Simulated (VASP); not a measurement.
Co:

```
Co
1.0
     3.97014    0.00000    0.00000
    -1.98507    3.43825    0.00000
     0.00000    0.00000    2.43370
Co
3
Direct
  0.00000 0.00000 0.00000
  0.33333 0.66667 0.50000
  0.66667 0.33333 0.50000
```

This isn't the form of Co at room conditions, which is hcp.

* Program: VASP 6.6.1
* Task: relaxation of cell and atoms
* Functional: r2SCAN
* Potentials or basis: VASP PAW PBE potentials, release 64 (Co)
* Cutoff: 600 eV
* k mesh: 9 × 9 × 13
* Occupations: fermi-dirac, width 0.1 eV
* Spin: no spin polarisation

At the start: pressure -18.3 GPa; volume 11.07 Å³/atom.

Task: How do energy, volume and symmetry change on relaxing?

Result: Over 5 steps the energy falls by 55.9 meV/atom and the volume is 10.18 Å³/atom (-8.1 %); space group P6/mmm (No. 191, to 0.1 Å) before and after.

Step by step:
| step | energy change (eV) | largest force (eV/Å) | pressure (GPa) | volume (Å³) |
| --- | --- | --- | --- | --- |
| 1 | 0.0000 | 0.0000 | -18.34 | 33.22 |
| 2 | 0.1416 | 0.0000 | 35.97 | 27.49 |
| 3 | -0.1675 | 0.0000 | -0.56 | 30.60 |
| 4 | -0.1676 | 0.0000 | 0.05 | 30.54 |
| 5 | -0.1678 | 0.0000 | -0.03 | 30.54 |

Final structure:
```
Co
1.0
     3.86082    0.00000    0.00000
    -1.93041    3.34357    0.00000
     0.00000    0.00000    2.36553
Co
3
Direct
  0.00000 0.00000 0.00000
  0.33333 0.66667 0.50000
  0.66667 0.33333 0.50000
```

Caveat: the highest band is partly filled, so the run has too few bands; the PAW data sets were made with another functional, which shifts forces and pressure a little; the run has no spin polarisation.

Cost: the r2SCAN cell relaxation behind this (3 atoms in its input) took 7.2 min of wall time on one MPI rank of AMD EPYC 9R45 (Zen 5). Command: `mpirun -np 1 vasp_std > vasp.out`. The host was shared with other jobs, which can slow a run.
